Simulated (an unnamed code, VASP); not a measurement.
P: VASP beside the unnamed code

```
CELL_PARAMETERS angstrom
0.00000 2.07305 2.07305
2.07305 0.00000 2.07305
2.07305 2.07305 0.00000
ATOMIC_POSITIONS crystal
P 0.00000 0.00000 0.00000
```

Alike in both runs: task single point; functional PBE; k mesh 8 × 8 × 8; occupations gaussian, width 0.1 eV; no spin polarisation.

|  | VASP | unnamed code |
| --- | --- | --- |
| version | VASP 6.6.1 | unnamed code |
| potentials or method | VASP PAW PBE potentials, release 64 (P) | scalar-relativistic, plane waves, PAW |
| plane-wave cutoff (eV) | 520 | 420 |
| valence electrons in the cell | 5 | 5 |

```csv
,VASP,unnamed code,unnamed code less VASP
gap on the k mesh at the Fermi level (eV),none,none,-
pressure (GPa),-11.3,-11.2,+0.09
```

A gap of «none» marks a metal or a gap that the smearing closes.

Time and hardware:

- unnamed code: 1 s of wall time on 1 thread (processor not recorded), started by `dft run input.yaml --threads 1 --pin off --max-ram 1331MiB --backend cpu --events-out ev --progress --plain --runs-dir out`.

Each run was timed once on a shared host, so it is rough. A time includes anything else that the run computed. The unnamed code was a development build. These times show the scale of the cost.
